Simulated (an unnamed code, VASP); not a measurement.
# Two plane-wave programs on Ba

The input INCAR:

```
SYSTEM = Ba
PREC = Accurate
ENCUT = 520
EDIFF = 1E-7
ISMEAR = -1
SIGMA = 0.1
LREAL = .False.
LASPH = .True.
NELM = 60
ALGO = Normal
ISIF = 2
LWAVE = .False.
LCHARG = .False.
GGA = CA
NBANDS = 11
```

Contents of KPOINTS:

```
regular mesh
0
Gamma
  3 3 3
  0 0 0
```

File POSCAR:

```
Ba
1.0
   -2.3789385306      2.3789385306      2.3789385306
    2.3789385306     -2.3789385306      2.3789385306
    2.3789385306      2.3789385306     -2.3789385306
Ba
1
Direct
    0.0000000000      0.0000000000      0.0000000000
```

Input for the unnamed code:

```yaml
crystal:
  lattice:
    - [-2.3789385306, 2.3789385306, 2.3789385306]
    - [2.3789385306, -2.3789385306, 2.3789385306]
    - [2.3789385306, 2.3789385306, -2.3789385306]
  atoms:
    - { symbol: Ba, position: [0.0, 0.0, 0.0] }
hamiltonian:
  xc: lda
  pseudopotentials:
    kind: paw
    paw:
      Ba: "pseudopotentials/Ba.paw"
basis:
  ecutwfc: 420
  fft_grid_basis: typed
kpoints:
  mp_grid: { grid: [3, 3, 3], shift: [0, 0, 0] }
magnetization:
  spin_polarized: false
scf:
  occupations: { method: fermi_dirac, width: 0.1 }
  lower_state_search: "off"
output:
  stress: true
```

Alike in both runs: task single point; functional LDA; k mesh 3 × 3 × 3; occupations fermi-dirac, width 0.1 eV; no spin polarisation.

```csv
,VASP,unnamed code
version,VASP 6.6.1,unnamed code
potentials or method,"VASP PAW LDA potentials, release 64 (Ba_sv), cutoff 520 eV","plane waves (420 eV) with PAW, scalar-relativistic"
valence electrons in the cell,10,10
```

VASP gave:

| Property | Result |
| --- | --- |
| pressure (GPa) | -1.1 |

**Question.** What did the unnamed code give for the same quantities?

**Answer.** Pressure (GPa): -1.3.

LDA's correlation is that of Perdew and Zunger in VASP and of Perdew and Wang (1992) in the unnamed code.

The k mesh is coarse, so the values compare programs but aren't converged. Spin-orbit coupling is off throughout.

How long it took:

|  | unnamed code | VASP |
| --- | --- | --- |
| wall time | 0.33 s | not given |
| run on | 2 threads | 1 core |
| processor | Arm Neoverse V1 | Intel Xeon 8259CL |
| launch command | `dft run input.yaml --threads 2 --pin off --max-ram 5120MiB --backend cpu --events-out ev --progress --plain --runs-dir out` | `mpirun -np 1 vasp_std > vasp.out` |

Each time is that of a single run on a shared host, so it is rough. A time includes anything else that the run computed. The unnamed code was a development build. These times show the scale of the cost.
